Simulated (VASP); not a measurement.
# Cu (Cmcm) in VASP: single point with r2SCAN

Aim: the single point of Cu with r2SCAN.

Everything below comes from runs of VASP 6.6.1. Logs are shortened: lines on timing, memory, paths and dates and some standing lists are left out, and cuts for length are marked.

**1. The cell of the first run**

The structure is orthorhombic, space group Cmcm (No. 63). Conventional cell: a = 2.572 Å, b = 4.389 Å, c = 4.113 Å, α = 90.00°, β = 90.00°, γ = 90.00°. Cu (site symmetry m2m) has 12 Cu at 2.52 to 2.57 Å within 3.3 Å.

This isn't the form of Cu at room conditions, which is fcc.

**2. Single point, r2SCAN (strain +0.0150 x Voigt [1, 0, 0, 0, 0, 0])**

The input, POSCAR:

```
Cu
1.0
    2.5721081199      0.0000000000      0.0000000000
   -1.2860540599      2.1945920917      0.0000000000
    0.0000000000      0.0000000000      4.1125710000
Cu
2
Direct
    0.3333333333      0.6666666667      0.2500000000
    0.6666666667      0.3333333333      0.7500000000
```

The input, INCAR.step1:

```
ALGO = Normal
EDIFF = 1E-4
ENCUT = 520
GGA = PE
ISMEAR = 0
LASPH = T
LCHARG = F
LREAL = F
LWAVE = T
NBANDS = 18
NELM = 80
PREC = Accurate
SIGMA = 0.15
```

The input, INCAR.step2:

```
ALGO = Normal
EDIFF = 1E-6
ENCUT = 520
ISIF = 2
ISMEAR = 0
ISTART = 1
LASPH = T
LCHARG = T
LELF = T
LMIXTAU = T
LREAL = F
LVHAR = T
LWAVE = F
METAGGA = R2SCAN
NBANDS = 18
NELM = 80
PREC = Accurate
SIGMA = 0.15
```

The input, KPOINTS:

```
k-points
0
Gamma
  24 24 12
```

Potentials or basis: VASP PAW PBE potentials, release 64 (Cu).

On the command line:

```sh
> cat potpaw_PBE.64/Cu/POTCAR > POTCAR
> cp INCAR.step1 INCAR
> mpirun -np 1 vasp_std > vasp.out
> cp INCAR.step2 INCAR
> mpirun -np 1 vasp_std > vasp.out
```

OUTCAR:

```text
EDIFF = 1E-6
   ENCUT = 520
   ISIF = 2
   ISMEAR = 0
   ISTART = 1
   LASPH = T
   LREAL = F
   METAGGA = R2SCAN
   NELM = 80
   PREC = Accurate

 ion  position               nearest neighbor table
   1  0.333  0.667  0.250-   2 2.52   2 2.52   2 2.53   2 2.53   2 2.53   2 2.53
   2  0.667  0.333  0.750-   1 2.52   1 2.52   1 2.53   1 2.53   1 2.53   1 2.53

  Warning from LATTYP: Monoclinic adjustment (A1->A3, A2->A1, A3->A2)!
  LATTYP: Found a base centered orthorhombic cell.
 ALAT       =     2.5721081199
 B/A-ratio  =     1.7064539976
 C/A-ratio  =     1.5989106244

  Lattice vectors:

 A1 = (   1.2860540599,  -2.1945920917,   0.0000000000)
 A2 = (   1.2860540600,   2.1945920917,   0.0000000000)
 A3 = (   0.0000000000,   0.0000000000,   4.1125710000)

Analysis of symmetry for initial positions (statically):
=====================================================================
 Subroutine PRICEL returns:
 Original cell was already a primitive cell.

 Routine SETGRP: Setting up the symmetry group for a
 base centered orthorhombic supercell.

 Subroutine GETGRP returns: Found  8 space group operations
 (whereof  4 operations were pure point group operations)
 out of a pool of  8 trial point group operations.

The static configuration has the point symmetry C_2h.
 The point group associated with its full space group is D_2h.

Analysis of symmetry for dynamics (positions and initial velocities):
=====================================================================
 Subroutine PRICEL returns:
 Original cell was already a primitive cell.

 Routine SETGRP: Setting up the symmetry group for a
 base centered orthorhombic supercell.

 Subroutine GETGRP returns: Found  8 space group operations
 (whereof  4 operations were pure point group operations)
 out of a pool of  8 trial point group operations.

The dynamic configuration has the point symmetry C_2h.
 The point group associated with its full space group is D_2h.

 Subroutine INISYM returns: Found  8 space group operations
 (whereof  4 operations are pure point group operations),
 and found     1 'primitive' translations

----------------------------------------------------------------------------------------

                                     Primitive cell

  volume of cell :      23.2143

  direct lattice vectors                    reciprocal lattice vectors
     2.572108120  0.000000000  0.000000000     0.388786145  0.227832772  0.000000000
    -1.286054060  2.194592092  0.000000000     0.000000000  0.455665544  0.000000000
     0.000000000  0.000000000  4.112571000     0.000000000  0.000000000  0.243156896

  length of vectors
     2.572108120  2.543652786  4.112571000     0.450624498  0.455665544  0.243156896

  position of ions in fractional coordinates (direct lattice)
     0.333333333  0.666666667  0.250000000
     0.666666667  0.333333333  0.750000000

  ion indices of the primitive-cell ions
   primitive index   ion index
                 1           1
                 2           2

----------------------------------------------------------------------------------------

 KPOINTS: k-points

Automatic generation of k-mesh.
 Grid dimensions read from file:
 generate k-points for:   24   24   12

 Generating k-lattice:

  Cartesian coordinates                     Fractional coordinates (reciprocal lattice)
     0.016199423  0.009493032  0.000000000     0.041666667 -0.000000000  0.000000000
     0.000000000  0.018986064  0.000000000     0.000000000  0.041666667  0.000000000
     0.000000000  0.000000000  0.020263075     0.000000000  0.000000000  0.083333333

  Length of vectors
     0.018776021  0.018986064  0.020263075

  Shift w.r.t. Gamma in fractional coordinates (k-lattice)
     0.000000000  0.000000000  0.000000000

 Subroutine IBZKPT returns following result:
 ===========================================

 Found   1099 irreducible k-points:

 Following reciprocal coordinates:
            Coordinates               Weight
  0.000000  0.000000  0.000000      1.000000
  0.041667 -0.000000  0.000000      4.000000
  0.083333 -0.000000  0.000000      4.000000
  0.125000 -0.000000  0.000000      4.000000
  0.166667 -0.000000  0.000000      4.000000
  0.208333  0.000000  0.000000      4.000000
[... 16 lines left out ...]
  0.375000  0.041667  0.000000      4.000000
  0.416667  0.041667  0.000000      4.000000
 [... further k-points ...]
   k-points           NKPTS =   1099   k-points in BZ     NKDIM =   1099   number of bands    NBANDS=     18
   number of dos      NEDOS =    301   number of ions     NIONS =      2
   total plane-waves  NPLWV =  12800
   dimension x,y,z NGX =    20 NGY =   20 NGZ =   32
   dimension x,y,z NGXF=    40 NGYF=   40 NGZF=   64
   ions per type =               2
   NGX,Y,Z   is equivalent  to a cutoff of  12.93, 13.07, 12.94 a.u.
   NGXF,Y,Z  is equivalent  to a cutoff of  25.85, 26.14, 25.87 a.u.
 SYSTEM =  unknown system
   PREC   = accura    normal or accurate (medium, high low for compatibility)
   ISTART =      1    job   : 0-new  1-cont  2-samecut
   ICHARG =      0    charge: 1-file 2-atom 10-const
   ISPIN  =      1    spin polarized calculation?
   LNONCOLLINEAR =      F non collinear calculations
   LSORBIT =      F    spin-orbit coupling
   LASPH  =      T    aspherical Exc in radial PAW
   ENCUT  =  520.0 eV  38.22 Ry    6.18 a.u.   4.78  4.73  7.65*2*pi/ulx,y,z
   NELM   =     80;   NELMIN=  2; NELMDL=  0     # of ELM steps
   EDIFF  = 0.1E-05   stopping-criterion for ELM
   LREAL  =      F    real-space projection
   EDIFFG = 0.1E-04   stopping-criterion for IOM
   NSW    =      0    number of steps for IOM
   IBRION =     -1    ionic relax: 0-MD 1-quasi-New 2-CG
   NFREE  =      0    steps in history (QN), initial steepest desc. (CG)
   ISIF   =      2    stress and relaxation
   ISYM   =      2    0-nonsym 1-usesym 2-fastsym
   POTIM  = 0.5000    time-step for ionic-motion
   TEBEG  =    0.0;   TEEND  =   0.0 temperature during run
   PSTRESS=    0.0 pullay stress
   NELECT =      22.0000    total number of electrons
   NUPDOWN=      -1.0000    fix difference up-down
   EMIN   =  10.00;   EMAX   =-10.00  energy-range for DOS
   EFERMI =   0.00;   METHOD = LEGACY
   ISMEAR =     0;   SIGMA  =   0.15  broadening in eV -4-tet -1-fermi 0-gaus
   EFERMI_NEDOS =   21; number of points for ismear=-14 and -15
   IALGO  =     38    algorithm
   IMIX   =      4    mixing-type and parameters
     AMIX     =   0.40;   BMIX     =  1.00
     AMIX_MAG =   1.60;   BMIX_MAG =  1.00
  volume/ion in A,a.u.               =      11.61        78.33
  Fermi-wavevector in a.u.,A,eV,Ry     =   1.608040  3.038755 35.181855  2.585793
  Thomas-Fermi vector in A             =   2.703973
   LORBIT       =      0    0 simple, 1 ext, 2 COOP (PROOUT), +10 PAW based schemes
   METAGGA = R2SCAN    functional components
   LHFCALC =     F    Hartree Fock is set to
   AEXX    =    0.0000 exact exchange contribution
   IVDW    =     0    specifies the selected vdW correction
   LEPSILON=     F    determine dielectric tensor
   LRPA    =     F    only Hartree local field effects (RPA)
 non-spin polarized calculation
 Gauss-broadening in eV      SIGMA  =   0.15
  energy-cutoff  :      520.00
  volume of cell :       23.21
 maximum number of plane-waves:       642
   NGX =  9   NGY =  9   NGZ = 15

 number of electron      21.9999983 magnetization

 Free energy of the ion-electron system (eV)
  ---------------------------------------------------
  ext. energy  EPLUGINS =         0.00000000
  ---------------------------------------------------
  free energy    TOTEN  =       -21.63463375 eV

  energy without entropy =      -21.62872729  energy(sigma->0) =      -21.63168052

 E-fermi :   7.6005     XC(G=0): -13.8603

 val. band max:        7.5980256814   @ k =   0.2500   0.0833   0.3333
 cond. band min:       7.6018422694   @ k =   0.0417   0.0833   0.0833
 fundamental gap:      0.0038165880
 Fermi energy:         7.6005280782

 k-point     1 :       0.0000    0.0000    0.0000
  band No.  band energies     occupation
      1      -2.1927      2.00000
      2       2.3024      2.00000
      3       4.4191      2.00000
      4       4.4683      2.00000
      5       4.5297      2.00000
      6       4.6552      2.00000
[... 10 lines left out ...]
     17      31.7920      0.00000
     18      32.0719      0.00000

 k-point     2 :       0.0417   -0.0000    0.0000
  band No.  band energies     occupation
      1      -2.1345      2.00000
      2       2.3348      2.00000
      3       4.3667      2.00000
      4       4.5054      2.00000
      5       4.5598      2.00000
      6       4.6516      2.00000
[... 10 lines left out ...]
     17      32.4933      0.00000
     18      33.1570      0.00000

 k-point     3 :       0.0833   -0.0000    0.0000
  band No.  band energies     occupation
      1      -1.9608      2.00000
      2       2.4286      2.00000
      3       4.2808      2.00000
      4       4.5683      2.00000
      5       4.6121      2.00000
      6       4.6493      2.00000
[... 10 lines left out ...]
     17      33.1756      0.00000
     18      33.2914      0.00000

 k-point     4 :       0.1250   -0.0000    0.0000
  band No.  band energies     occupation
      1      -1.6744      2.00000
      2       2.5725      2.00000
      3       4.1815      2.00000
      4       4.5716      2.00000
      5       4.5939      2.00000
      6       4.6770      2.00000
[... 375 lines left out ...]
      4       3.9667      2.00000
      5       4.4284      2.00000
      6       4.5827      2.00000
[... 10 lines left out ...]
     17      23.2432      0.00000
     18      28.4882      0.00000

 k-point    23 :       0.3750    0.0417    0.0000
  band No.  band energies     occupation
      1       1.9639      2.00000
      2       2.9511      2.00000
      3       3.1518      2.00000
      4       4.0665      2.00000
      5       4.3881      2.00000
      6       4.5775      2.00000
[... 10 lines left out ...]
     17      21.8753      0.00000
     18      28.2883      0.00000

 k-point    24 :       0.4167    0.0417    0.0000
  band No.  band energies     occupation
      1       2.3364      2.00000
      2       2.8794      2.00000
      3       3.0794      2.00000
      4       4.2000      2.00000
      5       4.3632      2.00000
      6       4.5372      2.00000
[... 10 lines left out ...]
     17      21.2308      0.00000
     18      28.1706      0.00000

 [... further k-points ...]

------------------------ aborting loop because EDIFF is reached ----------------------------------------

  FORCE on cell =-STRESS in cart. coord.  units (eV):
  Direction    XX          YY          ZZ          XY          YZ          ZX
  --------------------------------------------------------------------------------------
  -------------------------------------------------------------------------------------
  Total       -0.4944586     -0.2048368      0.1168140     -0.0000000      0.0000000      0.0000000
  in kB      -34.1258989    -14.1371583      8.0621147     -0.0000000      0.0000000      0.0000000
  external PRESSURE =     -13.4003142 kB  Pullay stress =       0.0000000 kB

 VOLUME and BASIS-vectors are now :
 -----------------------------------------------------------------------------
  energy-cutoff  :      520.00
  volume of cell :       23.21
      direct lattice vectors                 reciprocal lattice vectors
     2.572108120  0.000000000  0.000000000     0.388786145  0.227832772  0.000000000
    -1.286054060  2.194592092  0.000000000     0.000000000  0.455665544  0.000000000
     0.000000000  0.000000000  4.112571000     0.000000000  0.000000000  0.243156896

 POSITION                                       TOTAL-FORCE (eV/Angst)
 -----------------------------------------------------------------------------------
     -0.00000      1.46306      1.02814        -0.000000     -0.026625     -0.000000
      1.28605      0.73153      3.08443         0.000000      0.026625      0.000000
 -----------------------------------------------------------------------------------
    total drift:                                0.000000     -0.000000      0.000000

  FREE ENERGIE OF THE ION-ELECTRON SYSTEM (eV)
  ---------------------------------------------------
  free  energy   TOTEN  =       -21.6346337458 eV

  energy  without entropy=      -21.6287272942  energy(sigma->0) =      -21.63168052
```

Wall time 12 min (1 thread of Intel Xeon 6975P-C (Granite Rapids), shared host); peak memory 0.46 GiB.

What came out:

```
Free energy            : -21.6346 eV
Pressure               : -1.3 GPa
Largest force          : 0.027 eV/Å
Band gap on the k mesh : zero (bands 11 and 12 overlap by 6.25 eV)
```

Forces on the atoms (eV/Å):
```
Cu   0.000 -0.027  0.000
Cu   0.000  0.027  0.000
```

Stress tensor (GPa, compression positive):
```
-3.41  0.00  0.00
 0.00 -1.41  0.00
 0.00  0.00  0.81
```

Caveat: the cell differs from its parent crystal (strain +0.0150 x Voigt [1, 0, 0, 0, 0, 0]); the PAW data sets were made with another functional, which shifts forces and pressure a little.
